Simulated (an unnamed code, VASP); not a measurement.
**CO2 in VASP and in the unnamed code**

Contents of INCAR:

```
ALGO     = Normal         # electronic algorithm
EDIFF    = 1E-6           # SCF threshold, eV
ENCUT    = 520            # plane-wave cutoff, eV
GGA      = PE             # functional
ISIF     = 2              # what is computed and relaxed
ISMEAR   = 0              # smearing method
IVDW     = 12             # dispersion correction
LASPH    = True           # aspherical terms in the spheres
LCHARG   = True           # write CHGCAR
LELF     = True           # ELF
LREAL    = False          # projectors in reciprocal space
LVHAR    = True         
LWAVE    = False          # write WAVECAR
NBANDS   = 15             # bands
NELM     = 60             # most SCF steps
PREC     = Accurate       # precision mode
SIGMA    = 0.01           # smearing width, eV
```

The input KPOINTS:

```
k-points
0
Gamma
  1 1 1
```

POSCAR

```
CO2
1.0
   10.7000000000      0.0000000000      0.0000000000
    0.0000000000     10.9000000000      0.0000000000
    0.0000000000      0.0000000000      9.4000000000
C O
1 2
Direct
    0.4999967100      0.5000032297      0.5000000000
    0.5772588435      0.5758412500      0.5000018625
    0.4227411565      0.4241587500      0.4999981375
```

Input for the unnamed code:

```yaml
crystal:
  lattice:
    - [10.7, 0.0, 0.0]
    - [0.0, 10.9, 0.0]
    - [0.0, 0.0, 9.4]
  atoms:
    - { symbol: C, position: [0.49999671, 0.5000032297, 0.5] }
    - { symbol: O, position: [0.5772588435, 0.57584125, 0.5000018625] }
    - { symbol: O, position: [0.4227411565, 0.42415875, 0.4999981375] }
basis:
  ecutwfc: 420
kpoints:
  mp_grid: { grid: [1, 1, 1] }
hamiltonian:
  xc: pbe
  dispersion: d3bj
scf:
  occupations: { method: gaussian, width: 0.01 }
output:
  forces: true
  eigenvalues: true
```

Alike in both runs: task single point; functional PBE; dispersion D3(BJ); k mesh 1 × 1 × 1; occupations gaussian, width 0.01 eV; no spin polarisation.

```csv
,VASP,unnamed code
version,VASP 6.6.1,unnamed code
potentials or method,"VASP PAW PBE potentials, release 64 (C, O)","scalar-relativistic, plane waves, PAW"
plane-wave cutoff (eV),520,420
valence electrons in the cell,16,16
```

The unnamed code gave:

- gap on the k mesh at the Fermi level (eV): 8.00
- rms of the force components (eV/Å): 0.072

Question: Which values does VASP return?

Answer: gap on the k mesh at the Fermi level (eV): 8.00; rms of the force components (eV/Å): 0.375.

Atom by atom the forces differ by 0.302 eV/Å (rms over components). One of these differences is far larger than is usual between the two programs; its cause wasn't traced. The unnamed code's warnings: structure snapped to symmetry.

Noted on VASP's run: the standard files for N, O and F lose accuracy on very short bonds.

Cost of the runs:

- unnamed code: 1.4 s of wall time on 2 threads of an Arm Neoverse V1, started by `dft run input.yaml --threads 2 --pin off --max-ram 5120MiB --backend cpu --events-out ev --progress --plain --runs-dir out`.

Each time is that of a single run on a shared host, so it is rough. A run may also have computed things that aren't shown. The unnamed code was a development build. These times show the scale of the cost.
